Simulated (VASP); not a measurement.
Wanted: the native input for a VASP 6.6.1 run.

| Item | Value |
| --- | --- |
| Task | single point |
| Functional | LDA |
| Potentials or basis | VASP PAW LDA potentials, release 64 (Mg, S) |
| Cutoff | 600 eV |
| k mesh | 6 × 6 × 6 |
| Occupations | gaussian, width 0.02 eV |
| Spin | no spin polarisation |
| Dipole correction | no |
| Further INCAR settings | ALGO = Normal; EDIFF = 1e-06; NBANDS = 11 |

The structure of MgS lies in POSCAR:

```
MgS
1.0
    0.0160308898      2.5745608964      2.5585300067
    2.5745608964      0.0160308898      2.5585300067
    2.5905917862      2.5905917862      0.0000000000
Mg S
1 1
Direct
    0.0000000000      0.0000000000      0.0000000000
    0.5000000000      0.5000000000      0.5000000000
```

This cell differs from its parent crystal: strained cell.

The input as run:

INCAR

```
PREC     = Accurate       # precision mode
ENCUT    = 600            # plane-wave cutoff, eV
EDIFF    = 1E-6           # SCF threshold, eV
ISMEAR   = 0              # smearing method
SIGMA    = 0.02           # smearing width, eV
LREAL    = False          # projectors in reciprocal space
LASPH    = True           # aspherical terms in the spheres
NELM     = 120            # most SCF steps
ALGO     = Normal         # electronic algorithm
ISIF     = 2              # what is computed and relaxed
LWAVE    = False          # write WAVECAR
LCHARG   = True           # write CHGCAR
LELF     = True           # ELF
LVHAR    = True         
NBANDS   = 11             # bands
GGA_COMPAT= False
```

KPOINTS

```
regular mesh
0
Gamma
  6 6 6
```

Potentials or basis: VASP PAW LDA potentials, release 64 (Mg, S).

The run is started by

```sh
$ cat potpaw_LDA.64/Mg/POTCAR potpaw_LDA.64/S/POTCAR > POTCAR
$ mpirun -np 1 vasp_std > vasp.out
```

It gave:

| Item | Value |
| --- | --- |
| Pressure | -1.0 GPa |
| Band gap on the k mesh | 2.54 eV (least direct gap 3.72 eV) |

Caveat: the cell differs from its parent crystal (strained cell).

Wall time 13 s on 1 thread of Intel Xeon 8481C, on a shared host, peak memory 0.16 GiB.
